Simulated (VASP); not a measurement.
# TiN in VASP: single point with PBE

Aim: the single point of TiN with PBE.

Program: VASP 6.6.1. These are calculated values, not measurements. Logs are shortened: lines on timing, memory, paths and dates and some standing lists are left out, and cuts for length are marked.

**1. The cell of the first run**

The cell holds a slab with vacuum, 14 atoms: a = 2.998 Å, b = 2.998 Å, c = 26.720 Å, α = 90.00°, β = 90.00°, γ = 90.00°.

**2. Single point, PBE**

Contents of INCAR:

```
SYSTEM = TiN
ALGO = Normal ; DIPOL = 0.5 0.5 0.500
EDIFF = 1E-7 ; ENCUT = 520
GGA = PE ; IDIPOL = 3
ISIF = 2 ; ISMEAR = 0
LASPH = .True. ; LCHARG = .False.
LDIPOL = .True. ; LREAL = .False.
LWAVE = .False. ; NBANDS = 72
NELM = 100 ; PREC = Accurate
SIGMA = 0.1
```

Contents of KPOINTS:

```
k-points
0
Gamma
  14 14 1
  0 0 0
```

Contents of POSCAR:

```
TiN
1.0
    2.9981327522      0.0000000000      0.0000000000
    0.0000000000      2.9981327522      0.0000000000
    0.0000000000      0.0000000000     26.7200000000
Ti N
7 7
Direct
    0.0000000000      0.0000000000      0.2619760479
    0.5000000000      0.5000000000      0.3413173653
    0.0000000000      0.0000000000      0.4206586826
    0.5000000000      0.5000000000      0.5000000000
    0.0000000000      0.0000000000      0.5793413174
    0.5000000000      0.5000000000      0.6586826347
    0.0000000000      0.0000000000      0.7380239521
    0.5000000000      0.5000000000      0.2619760479
    0.0000000000      0.0000000000      0.3413173653
    0.5000000000      0.5000000000      0.4206586826
    0.0000000000      0.0000000000      0.5000000000
    0.5000000000      0.5000000000      0.5793413174
    0.0000000000      0.0000000000      0.6586826347
    0.5000000000      0.5000000000      0.7380239521
```

Potentials or basis: VASP PAW PBE potentials, release 64 (Ti_sv, N).

The run is started by

```
> cat potpaw_PBE.64/Ti_sv/POTCAR potpaw_PBE.64/N/POTCAR > POTCAR
> mpirun -np 1 vasp_std > vasp.out
```

OUTCAR:

```text
SYSTEM = TiN
   EDIFF = 1E-7
   ENCUT = 520
   GGA = PE
   ISIF = 2
   ISMEAR = 0
   LASPH = .True.
   LREAL = .False.
   NELM = 100
   PREC = Accurate

 ion  position               nearest neighbor table
   1  0.000  0.000  0.262-   8 2.12   8 2.12   8 2.12   8 2.12   9 2.12
   2  0.500  0.500  0.341-  10 2.12   9 2.12   9 2.12   9 2.12   9 2.12   8 2.12
   3  0.000  0.000  0.421-   9 2.12  10 2.12  10 2.12  10 2.12  10 2.12  11 2.12
   4  0.500  0.500  0.500-  11 2.12  11 2.12  11 2.12  11 2.12  12 2.12  10 2.12
   5  0.000  0.000  0.579-  13 2.12  12 2.12  12 2.12  12 2.12  12 2.12  11 2.12
   6  0.500  0.500  0.659-  12 2.12  13 2.12  13 2.12  13 2.12  13 2.12  14 2.12
   7  0.000  0.000  0.738-  14 2.12  14 2.12  14 2.12  14 2.12  13 2.12
   8  0.500  0.500  0.262-   1 2.12   1 2.12   1 2.12   1 2.12   2 2.12
   9  0.000  0.000  0.341-   3 2.12   2 2.12   2 2.12   2 2.12   2 2.12   1 2.12
  10  0.500  0.500  0.421-   2 2.12   3 2.12   3 2.12   3 2.12   3 2.12   4 2.12
  11  0.000  0.000  0.500-   4 2.12   4 2.12   4 2.12   4 2.12   5 2.12   3 2.12
  12  0.500  0.500  0.579-   6 2.12   5 2.12   5 2.12   5 2.12   5 2.12   4 2.12
  13  0.000  0.000  0.659-   5 2.12   6 2.12   6 2.12   6 2.12   6 2.12   7 2.12
  14  0.500  0.500  0.738-   7 2.12   7 2.12   7 2.12   7 2.12   6 2.12

  LATTYP: Found a simple tetragonal cell.
 ALAT       =     2.9981327522
 C/A-ratio  =     8.9122137705

  Lattice vectors:

 A1 = (   2.9981327522,   0.0000000000,   0.0000000000)
 A2 = (   0.0000000000,   2.9981327522,   0.0000000000)
 A3 = (   0.0000000000,   0.0000000000,  26.7200000000)

Analysis of symmetry for initial positions (statically):
=====================================================================
 Subroutine PRICEL returns:
 Original cell was already a primitive cell.

 Routine SETGRP: Setting up the symmetry group for a
 simple tetragonal supercell.

 Subroutine GETGRP returns: Found 16 space group operations
 (whereof 16 operations were pure point group operations)
 out of a pool of 16 trial point group operations.

The static configuration has the point symmetry D_4h.

Analysis of symmetry for dynamics (positions and initial velocities):
=====================================================================
 Subroutine PRICEL returns:
 Original cell was already a primitive cell.

 Routine SETGRP: Setting up the symmetry group for a
 simple tetragonal supercell.

 Subroutine GETGRP returns: Found 16 space group operations
 (whereof 16 operations were pure point group operations)
 out of a pool of 16 trial point group operations.

The dynamic configuration has the point symmetry D_4h.

 Subroutine INISYM returns: Found 16 space group operations
 (whereof 16 operations are pure point group operations),
 and found     1 'primitive' translations

----------------------------------------------------------------------------------------

                                     Primitive cell

  volume of cell :     240.1807

  direct lattice vectors                    reciprocal lattice vectors
     2.998132752  0.000000000  0.000000000     0.333540935  0.000000000  0.000000000
     0.000000000  2.998132752  0.000000000     0.000000000  0.333540935  0.000000000
     0.000000000  0.000000000 26.720000000     0.000000000  0.000000000  0.037425150

  length of vectors
     2.998132752  2.998132752 26.720000000     0.333540935  0.333540935  0.037425150

  position of ions in fractional coordinates (direct lattice)
     0.000000000  0.000000000  0.261976048
     0.500000000  0.500000000  0.341317365
     0.000000000  0.000000000  0.420658683
     0.500000000  0.500000000  0.500000000
     0.000000000  0.000000000  0.579341317
     0.500000000  0.500000000  0.658682635
     0.000000000  0.000000000  0.738023952
     0.500000000  0.500000000  0.261976048
     0.000000000  0.000000000  0.341317365
     0.500000000  0.500000000  0.420658683
     0.000000000  0.000000000  0.500000000
     0.500000000  0.500000000  0.579341317
     0.000000000  0.000000000  0.658682635
     0.500000000  0.500000000  0.738023952

  ion indices of the primitive-cell ions
   primitive index   ion index
                 1           1
                 2           2
                 3           3
                 4           4
                 5           5
                 6           6
                 7           7
                 8           8
                 9           9
                10          10
[... 28 lines left out ...]

 Found     36 irreducible k-points:

 Following reciprocal coordinates:
            Coordinates               Weight
  0.000000  0.000000  0.000000      1.000000
  0.071429  0.000000  0.000000      4.000000
  0.142857  0.000000  0.000000      4.000000
  0.214286  0.000000  0.000000      4.000000
  0.285714  0.000000  0.000000      4.000000
  0.357143  0.000000  0.000000      4.000000
[... 16 lines left out ...]
  0.285714  0.214286  0.000000      8.000000
  0.357143  0.214286  0.000000      8.000000
 [... further k-points ...]
   k-points           NKPTS =     36   k-points in BZ     NKDIM =     36   number of bands    NBANDS=     72
   number of dos      NEDOS =    301   number of ions     NIONS =     14
   total plane-waves  NPLWV = 115200
   dimension x,y,z NGX =    24 NGY =   24 NGZ =  200
   dimension x,y,z NGXF=    48 NGYF=   48 NGZF=  400
   ions per type =               7   7
   NGX,Y,Z   is equivalent  to a cutoff of  13.31, 13.31, 12.44 a.u.
   NGXF,Y,Z  is equivalent  to a cutoff of  26.62, 26.62, 24.89 a.u.
 SYSTEM =  TiN
   PREC   = accura    normal or accurate (medium, high low for compatibility)
   ISTART =      0    job   : 0-new  1-cont  2-samecut
   ICHARG =      2    charge: 1-file 2-atom 10-const
   ISPIN  =      1    spin polarized calculation?
   LNONCOLLINEAR =      F non collinear calculations
   LSORBIT =      F    spin-orbit coupling
   LASPH  =      T    aspherical Exc in radial PAW
   ENCUT  =  520.0 eV  38.22 Ry    6.18 a.u.   5.57  5.57 49.68*2*pi/ulx,y,z
   NELM   =    100;   NELMIN=  2; NELMDL= -5     # of ELM steps
   EDIFF  = 0.1E-06   stopping-criterion for ELM
   LREAL  =      F    real-space projection
   EDIFFG = 0.1E-05   stopping-criterion for IOM
   NSW    =      0    number of steps for IOM
   IBRION =     -1    ionic relax: 0-MD 1-quasi-New 2-CG
   NFREE  =      0    steps in history (QN), initial steepest desc. (CG)
   ISIF   =      2    stress and relaxation
   ISYM   =      2    0-nonsym 1-usesym 2-fastsym
   POTIM  = 0.5000    time-step for ionic-motion
   TEBEG  =    0.0;   TEEND  =   0.0 temperature during run
   PSTRESS=    0.0 pullay stress
   NELECT =     119.0000    total number of electrons
   NUPDOWN=      -1.0000    fix difference up-down
   EMIN   =  10.00;   EMAX   =-10.00  energy-range for DOS
   EFERMI =   0.00;   METHOD = LEGACY
   ISMEAR =     0;   SIGMA  =   0.10  broadening in eV -4-tet -1-fermi 0-gaus
   EFERMI_NEDOS =   21; number of points for ismear=-14 and -15
   IALGO  =     38    algorithm
   IMIX   =      4    mixing-type and parameters
     AMIX     =   0.40;   BMIX     =  1.00
     AMIX_MAG =   1.60;   BMIX_MAG =  1.00
  volume/ion in A,a.u.               =      17.16       115.77
  Fermi-wavevector in a.u.,A,eV,Ry     =   1.295421  2.447992 22.832165  1.678117
  Thomas-Fermi vector in A             =   2.426942
   LORBIT       =      0    0 simple, 1 ext, 2 COOP (PROOUT), +10 PAW based schemes
   GGA     = PE    functional components
   LHFCALC =     F    Hartree Fock is set to
   AEXX    =    0.0000 exact exchange contribution
   IVDW    =     0    specifies the selected vdW correction
   LEPSILON=     F    determine dielectric tensor
   LRPA    =     F    only Hartree local field effects (RPA)
 non-spin polarized calculation
 Gauss-broadening in eV      SIGMA  =   0.10
  energy-cutoff  :      520.00
  volume of cell :      240.18
 maximum number of plane-waves:      6520
 NGX is ok and might be reduce to    24
   NGX = 11   NGY = 11   NGZ = 99

 number of electron     118.9999988 magnetization

 dipolmoment           0.000000      0.000000      0.000000 electrons x Angstroem

 Free energy of the ion-electron system (eV)
  ---------------------------------------------------
  ext. energy  EPLUGINS =         0.00000000
  ---------------------------------------------------
  free energy    TOTEN  =      -135.73594048 eV

  energy without entropy =     -135.70025258  energy(sigma->0) =     -135.71809653

 E-fermi :   5.2932     XC(G=0):  -7.9717

 val. band max:        5.2906778233   @ k =   0.2143   0.0000   0.0000
 cond. band min:       5.2970565038   @ k =   0.5000   0.2143   0.0000
 fundamental gap:      0.0063786805
 Fermi energy:         5.2931562066

 k-point     1 :       0.0000    0.0000    0.0000
  band No.  band energies     occupation
      1     -52.6152      2.00000
      2     -52.6151      2.00000
      3     -52.5468      2.00000
      4     -52.5206      2.00000
      5     -52.4619      2.00000
      6     -52.4355      2.00000
[... 1765 lines left out ...]
     70       6.9659      0.00000
     71       7.1302      0.00000

 [... further k-points ...]

 [bands above 71 left out]

------------------------ aborting loop because EDIFF is reached ----------------------------------------

 vacuum level on the upper side and lower side of the slab       (xc-potential included)        -0.324        -0.324

  FORCE on cell =-STRESS in cart. coord.  units (eV):
  Direction    XX          YY          ZZ          XY          YZ          ZX
  --------------------------------------------------------------------------------------
  -------------------------------------------------------------------------------------
  Total       -3.6496998     -3.6496998     -1.8159291      0.0000000     -0.0000000      0.0000000
  in kB      -24.3461088    -24.3461088    -12.1135464      0.0000000     -0.0000000      0.0000000
  external PRESSURE =     -20.2685880 kB  Pullay stress =       0.0000000 kB

 VOLUME and BASIS-vectors are now :
 -----------------------------------------------------------------------------
  energy-cutoff  :      520.00
  volume of cell :      240.18
      direct lattice vectors                 reciprocal lattice vectors
     2.998132752  0.000000000  0.000000000     0.333540935  0.000000000  0.000000000
     0.000000000  2.998132752  0.000000000     0.000000000  0.333540935  0.000000000
     0.000000000  0.000000000 26.720000000     0.000000000  0.000000000  0.037425150

 POSITION                                       TOTAL-FORCE (eV/Angst)
 -----------------------------------------------------------------------------------
      0.00000      0.00000      7.00000        -0.000000      0.000000      1.933355
      1.49907      1.49907      9.12000        -0.000000      0.000000     -0.033777
      0.00000      0.00000     11.24000        -0.000000      0.000000      0.188225
      1.49907      1.49907     13.36000        -0.000000      0.000000      0.000000
      0.00000      0.00000     15.48000        -0.000000      0.000000     -0.188225
      1.49907      1.49907     17.60000         0.000000      0.000000      0.033777
      0.00000      0.00000     19.72000        -0.000000      0.000000     -1.933355
      1.49907      1.49907      7.00000         0.000000     -0.000000     -1.286333
      0.00000      0.00000      9.12000        -0.000000      0.000000     -0.794918
      1.49907      1.49907     11.24000         0.000000     -0.000000     -0.073955
      0.00000      0.00000     13.36000        -0.000000      0.000000      0.000000
      1.49907      1.49907     15.48000        -0.000000     -0.000000      0.073955
      0.00000      0.00000     17.60000        -0.000000      0.000000      0.794918
      1.49907      1.49907     19.72000        -0.000000     -0.000000      1.286333
 -----------------------------------------------------------------------------------
    total drift:                                0.000000     -0.000000      0.000000

  FREE ENERGIE OF THE ION-ELECTRON SYSTEM (eV)
  ---------------------------------------------------
  free  energy   TOTEN  =      -135.7359404788 eV

  energy  without entropy=     -135.7002525775  energy(sigma->0) =     -135.71809653

 vacuum level on the upper side and lower side of the slab         7.427         7.427
```

Run time: 14 min. Hardware: 1 thread of Intel Xeon 6975P-C (Granite Rapids), shared host; peak memory 0.58 GiB.

What came out:

```yaml
Free_energy: -135.7359 eV
Largest_force: 1.933 eV/Å
Band_gap_on_the_k_mesh: zero (an odd number of electrons rules out a gap without spin polarisation)
```

Forces in eV/Å, atoms in the order of the input:
```
Ti   0.000  0.000  1.933
Ti   0.000  0.000 -0.034
Ti   0.000  0.000  0.188
Ti   0.000  0.000  0.000
Ti   0.000  0.000 -0.188
Ti   0.000  0.000  0.034
Ti   0.000  0.000 -1.933
N    0.000  0.000 -1.286
N    0.000  0.000 -0.795
N    0.000  0.000 -0.074
N    0.000  0.000  0.000
N    0.000  0.000  0.074
N    0.000  0.000  0.795
N    0.000  0.000  1.286
```
